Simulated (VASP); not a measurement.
# Mn (P6/mmm) in VASP: a series of runs

Runs on Mn. Level: PBEsol. Tasks: single point.

Everything below comes from runs of VASP 6.6.1. Logs are shortened: lines on timing, memory, paths and dates and some standing lists are left out, and cuts for length are marked.

### 1 The cell of the first run

The structure is hexagonal, space group P6/mmm (No. 191). The conventional cell has a = 3.857 Å, b = 3.857 Å, c = 2.421 Å, α = 90.00°, β = 90.00°, γ = 120.00°. Within 3.2 Å of Mn (site symmetry 6/mmm) lie 14 Mn at 2.42 to 2.53 Å. Mn (site symmetry -6m2) has 11 Mn at 2.23 to 2.53 Å within 2.9 Å.

This isn't the form of Mn at room conditions, which is a 58-atom cubic cell.

### 2 Single point, PBEsol

Contents of INCAR:

```
PREC = Accurate
ENCUT = 520
EDIFF = 1E-6
ISMEAR = -1
SIGMA = 0.1
LREAL = False
LASPH = True
NELM = 100
ALGO = Normal
ISIF = 2
LWAVE = False
LCHARG = False
GGA = PS
NBANDS = 26
```

Contents of KPOINTS:

```
regular mesh
0
Gamma
  9 9 13
```

Contents of POSCAR:

```
Mn
1.0
    3.8570464222      0.0000000000      0.0000000000
   -1.9285232111      3.3403001852      0.0000000000
    0.0000000000      0.0000000000      2.4209953988
Mn
3
Direct
    0.0000000000      1.0000000000      0.0000000000
    0.3333333333      0.6666666667      0.5000000000
    0.6666666667      0.3333333333      0.5000000000
```

Potentials or basis: VASP PAW PBE potentials, release 64 (Mn_pv).

Launch:

```sh
cat potpaw_PBE.64/Mn_pv/POTCAR > POTCAR
mpirun -np 1 vasp_std > vasp.out
```

OUTCAR:

```text
PREC = Accurate
   ENCUT = 520
   EDIFF = 1E-6
   ISMEAR = -1
   LREAL = False
   LASPH = True
   NELM = 100
   ISIF = 2
   GGA = PS

 ion  position               nearest neighbor table
   1  0.000  0.000  0.000-   2 2.53   3 2.53   2 2.53   3 2.53   2 2.53   2 2.53   3 2.53   3 2.53
                             3 2.53   3 2.53   2 2.53   2 2.53
   2  0.333  0.667  0.500-   3 2.23   3 2.23   3 2.23   1 2.53   1 2.53   1 2.53   1 2.53   1 2.53
                             1 2.53
   3  0.667  0.333  0.500-   2 2.23   2 2.23   2 2.23   1 2.53   1 2.53   1 2.53   1 2.53   1 2.53
                             1 2.53

  LATTYP: Found a hexagonal cell.
 ALAT       =     3.8570464222
 C/A-ratio  =     0.6276811668

  Lattice vectors:

 A1 = (   3.8570464222,   0.0000000000,   0.0000000000)
 A2 = (  -1.9285232111,   3.3403001852,   0.0000000000)
 A3 = (   0.0000000000,   0.0000000000,   2.4209953988)

Analysis of symmetry for initial positions (statically):
=====================================================================
 Subroutine PRICEL returns:
 Original cell was already a primitive cell.

 Routine SETGRP: Setting up the symmetry group for a
 hexagonal supercell.

 Subroutine GETGRP returns: Found 24 space group operations
 (whereof 24 operations were pure point group operations)
 out of a pool of 24 trial point group operations.

The static configuration has the point symmetry D_6h.

Analysis of symmetry for dynamics (positions and initial velocities):
=====================================================================
 Subroutine PRICEL returns:
 Original cell was already a primitive cell.

 Routine SETGRP: Setting up the symmetry group for a
 hexagonal supercell.

 Subroutine GETGRP returns: Found 24 space group operations
 (whereof 24 operations were pure point group operations)
 out of a pool of 24 trial point group operations.

The dynamic configuration has the point symmetry D_6h.

 Subroutine INISYM returns: Found 24 space group operations
 (whereof 24 operations are pure point group operations),
 and found     1 'primitive' translations

----------------------------------------------------------------------------------------

                                     Primitive cell

  volume of cell :      31.1914

  direct lattice vectors                    reciprocal lattice vectors
     3.857046422  0.000000000  0.000000000     0.259265741  0.149687146  0.000000000
[... 86 lines left out ...]
   ENCUT  =  520.0 eV  38.22 Ry    6.18 a.u.   7.17  7.17  4.50*2*pi/ulx,y,z
   NELM   =    100;   NELMIN=  2; NELMDL= -5     # of ELM steps
   EDIFF  = 0.1E-05   stopping-criterion for ELM
   LREAL  =      F    real-space projection
   EDIFFG = 0.1E-04   stopping-criterion for IOM
   NSW    =      0    number of steps for IOM
   IBRION =     -1    ionic relax: 0-MD 1-quasi-New 2-CG
   NFREE  =      0    steps in history (QN), initial steepest desc. (CG)
   ISIF   =      2    stress and relaxation
   ISYM   =      2    0-nonsym 1-usesym 2-fastsym
   POTIM  = 0.5000    time-step for ionic-motion
   TEBEG  =    0.0;   TEEND  =   0.0 temperature during run
   PSTRESS=    0.0 pullay stress
   NELECT =      39.0000    total number of electrons
   NUPDOWN=      -1.0000    fix difference up-down
   EMIN   =  10.00;   EMAX   =-10.00  energy-range for DOS
   EFERMI =   0.00;   METHOD = LEGACY
   ISMEAR =    -1;   SIGMA  =   0.10  broadening in eV -4-tet -1-fermi 0-gaus
   EFERMI_NEDOS =   21; number of points for ismear=-14 and -15
   IALGO  =     38    algorithm
   IMIX   =      4    mixing-type and parameters
     AMIX     =   0.40;   BMIX     =  1.00
     AMIX_MAG =   1.60;   BMIX_MAG =  1.00
  volume/ion in A,a.u.               =      10.40        70.16
  Fermi-wavevector in a.u.,A,eV,Ry     =   1.763674  3.332860 42.321537  3.110545
  Thomas-Fermi vector in A             =   2.831803
   LORBIT       =      0    0 simple, 1 ext, 2 COOP (PROOUT), +10 PAW based schemes
   GGA     = PS    functional components
   LHFCALC =     F    Hartree Fock is set to
   AEXX    =    0.0000 exact exchange contribution
   IVDW    =     0    specifies the selected vdW correction
   LEPSILON=     F    determine dielectric tensor
   LRPA    =     F    only Hartree local field effects (RPA)
 non-spin polarized calculation
  energy-cutoff  :      520.00
  volume of cell :       31.19
 maximum number of plane-waves:       863
 NGX is ok and might be reduce to    30
   NGX = 15   NGY = 15   NGZ =  9

 number of electron      39.0000086 magnetization

 Free energy of the ion-electron system (eV)
  ---------------------------------------------------
  ext. energy  EPLUGINS =         0.00000000
  ---------------------------------------------------
  free energy    TOTEN  =       -29.03435298 eV

  energy without entropy =      -28.92283009  energy(sigma->0) =      -28.97859154

 E-fermi :  10.7494     XC(G=0): -14.3767

 val. band max:       10.7435891719   @ k =   0.0000   0.0000   0.0000
 cond. band min:      10.7525825387   @ k =   0.4444   0.1111   0.4615
 fundamental gap:      0.0089933668
 Fermi energy:        10.7493591359

 k-point     1 :       0.0000    0.0000    0.0000
  band No.  band energies     occupation
      1     -37.4024      2.00000
      2     -37.4024      2.00000
      3     -37.0419      2.00000
      4     -37.0419      2.00000
      5     -36.8965      2.00000
      6     -36.6864      2.00000
[... 685 lines left out ...]
     25      12.6143      0.00000
     26      12.6143      0.00000

 [... further k-points ...]

------------------------ aborting loop because EDIFF is reached ----------------------------------------

  FORCE on cell =-STRESS in cart. coord.  units (eV):
  Direction    XX          YY          ZZ          XY          YZ          ZX
  --------------------------------------------------------------------------------------
  -------------------------------------------------------------------------------------
  Total        0.0484756      0.0484756      0.0197051      0.0000000      0.0000000      0.0000000
  in kB        2.4900028      2.4900028      1.0121751      0.0000000      0.0000000      0.0000000
  external PRESSURE =       1.9973936 kB  Pullay stress =       0.0000000 kB

 VOLUME and BASIS-vectors are now :
 -----------------------------------------------------------------------------
  energy-cutoff  :      520.00
  volume of cell :       31.19
      direct lattice vectors                 reciprocal lattice vectors
     3.857046422  0.000000000  0.000000000     0.259265741  0.149687146  0.000000000
    -1.928523211  3.340300185  0.000000000     0.000000000  0.299374291  0.000000000
     0.000000000  0.000000000  2.420995399     0.000000000  0.000000000  0.413053243

 POSITION                                       TOTAL-FORCE (eV/Angst)
 -----------------------------------------------------------------------------------
      0.00000      0.00000      0.00000         0.000000      0.000000      0.000000
     -0.00000      2.22687      1.21050        -0.000000      0.000000      0.000000
      1.92852      1.11343      1.21050         0.000000      0.000000     -0.000000
 -----------------------------------------------------------------------------------
    total drift:                               -0.000000      0.000000      0.000000

  FREE ENERGIE OF THE ION-ELECTRON SYSTEM (eV)
  ---------------------------------------------------
  free  energy   TOTEN  =       -29.0343529774 eV

  energy  without entropy=      -28.9228300948  energy(sigma->0) =      -28.97859154
```

stdout:

```text
POSCAR found type information on POSCAR Mn
 POSCAR found :  1 types and       3 ions
 scaLAPACK will be used
 -----------------------------------------------------------------------------
|                                                                             |
|                                                                             |
|     You enforced a specific xc type in the INCAR file but a different       |
|     I HOPE YOU KNOW WHAT YOU ARE DOING!                                     |
|                                                                             |
 -----------------------------------------------------------------------------

 LDA part: xc-table for (Slater+PW92), standard interpolation
 POSCAR, INCAR and KPOINTS ok, starting setup
 FFT: planning ... GRIDC
 FFT: planning ... GRID_SOFT
 FFT: planning ... GRID
 WAVECAR not read
 entering main loop
```

Wall time 2.1 min (1 thread of Intel Xeon 8259CL, shared host); peak memory 0.18 GiB.

What came out:

```
Free energy            : -29.0344 eV
Pressure               : 0.2 GPa
Band gap on the k mesh : zero (an odd number of electrons rules out a gap without spin polarisation)
```

Caveat: the PAW data sets were made with another functional, which shifts forces and pressure a little; the run has no spin polarisation. Spin polarisation is off, so any magnetic state and its effect on volume and gap are missing.

### 3 Single point, PBEsol (9.15 Å³/atom)

This run uses another cell than the first one, of 9.15 Å³/atom.

Contents of INCAR:

```
  ALGO = Normal
  EDIFF = 1E-6
  ENCUT = 520
  GGA = PS
  ISIF = 2
  ISMEAR = -1
  LASPH = True
  LCHARG = False
  LREAL = False
  LWAVE = False
  NBANDS = 26
  NELM = 60
  PREC = Accurate
  SIGMA = 0.1
```

Contents of KPOINTS:

```
k-points
0
Gamma
  11 11 15
```

Contents of POSCAR:

```
Mn
1.0
    3.6961457634      0.0000000000      0.0000000000
   -1.8480728817      3.2009561272      0.0000000000
    0.0000000000      0.0000000000      2.3200010855
Mn
3
Direct
    0.0000000000      1.0000000000      0.0000000000
    0.3333333333      0.6666666667      0.5000000000
    0.6666666667      0.3333333333      0.5000000000
```

Potentials or basis: VASP PAW PBE potentials, release 64 (Mn_pv).

Launch:

```sh
cat potpaw_PBE.64/Mn_pv/POTCAR > POTCAR
mpirun -np 1 vasp_std > vasp.out
```

Run time: 2.2 min. Hardware: 1 thread of Intel Xeon 8259CL, shared host; peak memory 0.19 GiB.

Results (log left out):

```
Free energy            : -28.5020 eV
Pressure               : 51.3 GPa
Band gap on the k mesh : zero (an odd number of electrons rules out a gap without spin polarisation)
```

Stress tensor (GPa, compression positive):
```
52.59  0.00  0.00
 0.00 52.59  0.00
 0.00  0.00 48.85
```

Levels at points of the mesh, in eV from the Fermi level:
```tsv
k point	band 16	band 17	band 18	band 19	band 20	band 21	band 22	band 23
(0.00, 0.00, 0.00)	-2.07	-1.41	-0.72	-0.72	-0.18	-0.18	-0.04	-0.04
```

Caveat: the cell stands under pressure; the PAW data sets were made with another functional, which shifts forces and pressure a little; the run has no spin polarisation. Spin polarisation is off, so any magnetic state and its effect on volume and gap are missing.

### 4 Single point, PBEsol (9.57 Å³/atom)

This run uses another cell than the first one, of 9.57 Å³/atom.

Contents of INCAR:

```
  PREC = Accurate
  ENCUT = 520
  EDIFF = 1E-7
  ISMEAR = -1
  SIGMA = 0.1
  LREAL = F
  LASPH = T
  NELM = 100
  ALGO = Normal
  ISIF = 2
  LWAVE = F
  LCHARG = F
  GGA = PS
  NBANDS = 26
```

Contents of KPOINTS:

```
regular mesh
0
Gamma
  11 11 15
```

Contents of POSCAR:

```
Mn
1.0
    3.7513202525      0.0000000000      0.0000000000
   -1.8756601262      3.2487386364      0.0000000000
    0.0000000000      0.0000000000      2.3546330732
Mn
3
Direct
    0.0000000000      1.0000000000      0.0000000000
    0.3333333333      0.6666666667      0.5000000000
    0.6666666667      0.3333333333      0.5000000000
```

Launch:

```sh
cat potpaw_PBE.64/Mn_pv/POTCAR > POTCAR
mpirun -np 1 vasp_std > vasp.out
```

Run time: 2.6 min. Hardware: 1 thread of Intel Xeon 8259CL, shared host; peak memory 0.19 GiB.

The run converged. Its results:

| Item | Value |
| --- | --- |
| Free energy | -28.8177 eV |
| Pressure | 30.4 GPa |
| Band gap on the k mesh | zero (an odd number of electrons rules out a gap without spin polarisation) |

Stress tensor (GPa, compression positive):
```
31.11  0.00  0.00
 0.00 31.11  0.00
 0.00  0.00 28.90
```

Levels at points of the mesh, in eV from the Fermi level:
```tsv
k point	band 15	band 16	band 17	band 18	band 19	band 20	band 21	band 22	band 23	band 24
(0.00, 0.00, 0.00)	-2.52	-1.97	-1.33	-0.67	-0.67	-0.15	-0.15	-0.03	-0.03	2.30
```

Caveat: the cell stands under pressure; the PAW data sets were made with another functional, which shifts forces and pressure a little; the run has no spin polarisation.

### 5 Single point, PBEsol (9.98 Å³/atom)

This run uses another cell than the first one, of 9.98 Å³/atom.

Contents of INCAR:

```
SYSTEM = Mn
PREC = Accurate
ENCUT = 520
EDIFF = 1E-6
ISMEAR = -1
SIGMA = 0.1
LREAL = .FALSE.
LASPH = .TRUE.
NELM = 100
ALGO = Normal
ISIF = 2
LWAVE = .FALSE.
LCHARG = .FALSE.
GGA = PS
NBANDS = 26
```

Contents of KPOINTS:

```
Automatic mesh
0
G
  11 11 15
  0 0 0
```

Contents of POSCAR:

```
Mn
1.0
    3.8049177831      0.0000000000      0.0000000000
   -1.9024588915      3.2951554595      0.0000000000
    0.0000000000      0.0000000000      2.3882752338
Mn
3
Direct
    0.0000000000      1.0000000000      0.0000000000
    0.3333333333      0.6666666667      0.5000000000
    0.6666666667      0.3333333333      0.5000000000
```

Launch:

```sh
cat potpaw_PBE.64/Mn_pv/POTCAR > POTCAR
mpirun -np 1 vasp_std > vasp.out
```

Wall time 2.1 min (1 thread of Intel Xeon 8259CL, shared host); peak memory 0.19 GiB.

Results (log left out):

```
Free energy            : -28.9869 eV
Pressure               : 13.6 GPa
Band gap on the k mesh : zero (an odd number of electrons rules out a gap without spin polarisation)
```

Stress tensor (GPa, compression positive):
```
13.93  0.00  0.00
 0.00 13.93  0.00
 0.00  0.00 12.96
```

Levels at points of the mesh, in eV from the Fermi level:
| k point | band 17 | band 18 | band 19 | band 20 | band 21 | band 22 |
| --- | --- | --- | --- | --- | --- | --- |
| (0.00, 0.00, 0.00) | -1.25 | -0.62 | -0.62 | -0.14 | -0.14 | -0.02 |

Caveat: the cell stands under pressure; the PAW data sets were made with another functional, which shifts forces and pressure a little; the run has no spin polarisation. Spin polarisation is off, so any magnetic state and its effect on volume and gap are missing.

### 6 The runs side by side

```tsv
cell	k mesh	gap on the mesh (eV)	pressure (GPa)
a = 3.857, b = 3.857, c = 2.421 Å, angles 90.0, 90.0, 120.0°, 3 atoms	9 × 9 × 13	none	0.2
a = 3.696, b = 3.696, c = 2.320 Å, angles 90.0, 90.0, 120.0°, 3 atoms	11 × 11 × 15	none	51.3
a = 3.751, b = 3.751, c = 2.355 Å, angles 90.0, 90.0, 120.0°, 3 atoms	11 × 11 × 15	none	30.4
a = 3.805, b = 3.805, c = 2.388 Å, angles 90.0, 90.0, 120.0°, 3 atoms	11 × 11 × 15	none	13.6
```

Alike in all rows: task single point; level PBEsol; potentials or basis VASP PAW PBE potentials, release 64 (Mn_pv); no spin polarisation; cutoff (eV) 520; smearing fermi-dirac 0.1 eV.

Caveats: the PAW data sets were made with another functional, which shifts forces and pressure a little; the run has no spin polarisation; the cell stands under pressure (at least some runs).

Absolute energies hang on the potentials; compare differences alone.
